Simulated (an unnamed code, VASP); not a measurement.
**One calculation of TaGe3W2, two programs**

The input INCAR:

```
PREC = Accurate
ENCUT = 600
EDIFF = 1E-6
ISMEAR = 0
SIGMA = 0.1
LREAL = F
LASPH = T
NELM = 100
ALGO = Normal
ISIF = 3
LWAVE = F
LCHARG = F
GGA = PE
IBRION = 2
NSW = 90
EDIFFG = -0.04
```

File KPOINTS:

```
regular mesh
0
Gamma
  4 4 4
```

Contents of POSCAR:

```
TaGe3W2
1.0
    3.8394036700      0.0000000000      0.0000000000
    0.0000000000      3.8394036700      0.0000000000
    0.0000000000      0.0000000000      6.3866022600
Ta Ge W
1 3 2
Direct
    0.5000000000      0.5000000000      0.0000000000
    0.0000000000      0.0000000000      0.0000000000
    0.5000000000      0.0000000000      0.6756250300
    0.0000000000      0.5000000000      0.3243749700
    0.5000000000      0.0000000000      0.2671410100
    0.0000000000      0.5000000000      0.7328589900
```

Input for the unnamed code:

```yaml
crystal:
  lattice:
    - [3.83940367, 0.0, 0.0]
    - [0.0, 3.83940367, 0.0]
    - [0.0, 0.0, 6.38660226]
  atoms:
    - { symbol: Ta, position: [0.5, 0.5, 0.0] }
    - { symbol: Ge, position: [0.0, 0.0, 0.0] }
    - { symbol: Ge, position: [0.5, 0.0, 0.67562503] }
    - { symbol: Ge, position: [0.0, 0.5, 0.32437497] }
    - { symbol: W, position: [0.5, 0.0, 0.26714101] }
    - { symbol: W, position: [0.0, 0.5, 0.73285899] }
basis:
  ecutwfc: 420
kpoints:
  mp_grid: { grid: [4, 4, 4] }
hamiltonian:
  xc: pbe
scf:
  occupations: { method: gaussian, width: 0.1 }
  lower_state_search: "off"
output:
  forces: true
  stress: true
  eigenvalues: true
relax:
  adjacent_minimum: "off"
  f_tol: 0.04
  max_steps: 70
  cell: { stress_tol: 0.4 }
```

Change from the starting cell: species swapped into the Mn3CoAs2 type (P-4m2, No. 115).

Alike in both runs: task relaxation of cell and atoms; functional PBE; k mesh 4 × 4 × 4; occupations gaussian, width 0.1 eV; no spin polarisation.

|  | VASP | unnamed code |
| --- | --- | --- |
| version | VASP 6.6.1 | unnamed code |
| potentials or method | VASP PAW PBE potentials, release 64 (Ta_pv, Ge_d, W_sv) | scalar-relativistic, plane waves, PAW |
| plane-wave cutoff (eV) | 600 | 420 |
| valence electrons in the cell | 81 | 83 |

|  | VASP | unnamed code | unnamed code less VASP |
| --- | --- | --- | --- |
| gap on the k mesh at the Fermi level, each at its own relaxed structure (eV) | none | none | - |
| relaxed volume (Å³/atom) | 17.37 | 17.39 | +0.019 |
| relaxed length of the cell vector where the two differ most in proportion (Å) | 7.554 | 7.564 | +0.0103 |

A gap of «none» marks a metal or a gap that the smearing closes. VASP's potentials hold 81 valence electrons a cell and the unnamed code's 83, so a difference there can come from the potentials and not from the codes.

The k mesh is coarse, so the values compare programs but aren't converged. Spin-orbit coupling is off throughout.

Time and hardware:

- unnamed code: 87 s of wall time on 1 thread of an Arm Neoverse V2, started by `dft run input.yaml --threads 1 --pin off --max-ram 2560MiB --backend cpu --events-out ev --progress --plain --runs-dir out`.

Each run was timed once on a host shared with other jobs, which can slow it. The unnamed code's time covers its whole relaxation, of 10 steps. The unnamed code was a development build. These times show the scale of the cost.
